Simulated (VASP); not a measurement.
Write the native input for VASP 6.6.1 that does the following.

```
Task                   : single point
Functional             : PBEsol
Potentials or basis    : VASP PAW PBE potentials, release 64 (Co, O)
Cutoff                 : 520 eV
k mesh                 : 10 × 10 × 5
Occupations            : fermi-dirac, width 0.05 eV
Spin                   : collinear spin, antiferromagnetic start
Starting moments       : [2.0, -2.0, 0.0, 0.0] μB
Dipole correction      : no
Further INCAR settings : ALGO = Normal; EDIFF = 1e-06; NBANDS = 27
```

The structure of CoO lies in POSCAR:

```
CoO
1.0
    3.1976457435      0.0000000000      0.0000000000
   -1.5988228718      2.7692424462      0.0000000000
    0.0000000000      0.0000000000      5.2287097100
Co O
2 2
Direct
    0.3333333333      0.6666666667      0.5033624100
    0.0000000000      0.0000000000      0.0034741400
    0.3333333333      0.6666666667      0.8715556000
    0.0000000000      0.0000000000      0.3716088500
```

These files were run (other wordings do the same):

INCAR

```
PREC     = Accurate       # precision mode
ENCUT    = 520            # plane-wave cutoff, eV
EDIFF    = 1E-6           # SCF threshold, eV
ISMEAR   = -1             # smearing method
SIGMA    = 0.05           # smearing width, eV
LREAL    = F              # projectors in reciprocal space
LASPH    = T              # aspherical terms in the spheres
NELM     = 150            # most SCF steps
ALGO     = Normal         # electronic algorithm
ISIF     = 2              # what is computed and relaxed
LWAVE    = F              # write WAVECAR
LCHARG   = F              # write CHGCAR
ISPIN    = 2              # spin polarisation
MAGMOM   = 2 -2 0 0       # initial moments
LORBIT   = 11             # projections on sites
LMAXMIX  = 4              # l up to which the mixer works
GGA      = PS             # functional
NBANDS   = 27             # bands
```

KPOINTS

```
Automatic mesh
0
Gamma
  10 10 5
```

Potentials or basis: VASP PAW PBE potentials, release 64 (Co, O).

The run is started by

```bash
$ cat potpaw_PBE.64/Co/POTCAR potpaw_PBE.64/O/POTCAR > POTCAR
$ mpirun -np 1 vasp_std > vasp.out
```

Results of the run:

The pressure is -10.1 GPa. The largest force is 0.096 eV/Å and the band gap on the k mesh is zero (filled and empty bands overlap). The net moment is 0.00 μB per cell, the site moments are Co +2.23, -2.23; O -0.16, +0.15 μB and the valence electrons inside the program's atomic spheres are Co 8.00; O 4.96.

Caveat: the cell stands under tension; the PAW data sets were made with another functional, which shifts forces and pressure a little; semilocal functionals often make such compounds metallic where correlation or magnetic order opens a gap, which also shifts bond lengths.

Run time: 52 s on 1 thread of Intel(R) Xeon(R) 6975P-C (Granite Rapids), on a shared host, peak memory 0.24 GiB.
